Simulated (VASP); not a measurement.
The system is Zn2S.

```xyz
3
Lattice="2.4040 1.3879 3.0954 -2.4040 1.3879 3.0954 0.0000 -2.7759 3.0954" Properties=species:S:1:pos:R:3 pbc="T T T"
Zn    0.0000    0.0000    1.2290
Zn    0.0000    0.0000    8.0572
S     0.0000    0.0000    4.6431
```

The cell was generated, and may not be a known phase.

| Quantity | Value |
| --- | --- |
| Program | VASP 6.6.1 |
| Task | relaxation of cell and atoms |
| Functional | PBE |
| Potentials or basis | VASP PAW PBE potentials, release 64 (Zn, S) |
| Cutoff | 500 eV |
| k mesh | 5 × 5 × 5 |
| Occupations | gaussian, width 0.2 eV |
| Spin | no spin polarisation |

At the start: pressure -4.7 GPa; volume 20.66 Å³/atom.

**Question.** Where does the relaxation end?

**Answer.** Over 19 steps the energy falls by 188.1 meV/atom and the volume is 17.69 Å³/atom (-14.4 %); space group R-3m (No. 166, to 0.1 Å) before and after.

Step by step:
```csv
step,energy change (eV),largest force (eV/Å),pressure (GPa),volume (Å³)
1,0.0000,0.4196,-4.74,61.97
2,-0.1305,0.2999,-0.58,56.63
3,-0.1335,0.2741,0.23,55.86
4,-0.1335,0.2700,0.36,55.74
5,-0.1405,0.1988,0.11,55.84
6,-0.1510,0.0392,-0.55,56.13
7,-0.1562,0.0484,-0.66,56.04
8,-0.1745,0.0737,-0.96,55.76
9,-0.2220,0.1191,-1.48,55.19
10,-0.3499,0.1448,-2.30,53.95
11,-0.4789,0.6547,1.58,51.04
12,-0.4763,0.0019,-1.81,52.54
13,-0.5032,0.1731,-0.99,51.96
14,-0.5064,0.2690,-0.50,51.72
15,-0.5261,0.4073,2.55,50.50
16,-0.5267,0.3894,2.10,50.67
17,-0.5453,0.3044,2.04,51.17
18,-0.5527,0.1509,2.13,51.72
19,-0.5644,0.0476,0.14,53.06
```

Final structure:
```cif
data_structure
_symmetry_space_group_name_H-M 'P 1'
_symmetry_Int_Tables_number 1
_cell_length_a 3.7816
_cell_length_b 3.7816
_cell_length_c 3.7816
_cell_angle_alpha 83.320
_cell_angle_beta 83.320
_cell_angle_gamma 83.320
_cell_volume 53.06
loop_
_atom_site_label
_atom_site_type_symbol
_atom_site_fract_x
_atom_site_fract_y
_atom_site_fract_z
_atom_site_occupancy
Zn1 Zn 0.16999 0.16999 0.16999 1
Zn2 Zn 0.83001 0.83001 0.83001 1
S1 S 0.50000 0.50000 0.50000 1
```

Caveat: the relaxation stopped at a loose force limit of 0.08 eV/Å, so its end isn't a converged minimum.

Run time: the PBE cell relaxation behind this (3 atoms in its input) took 4.5 min of wall time on one MPI rank of Intel Xeon 8259CL. Command: `mpirun -np 1 vasp_std > vasp.out`. The host was shared, so the time is rough.
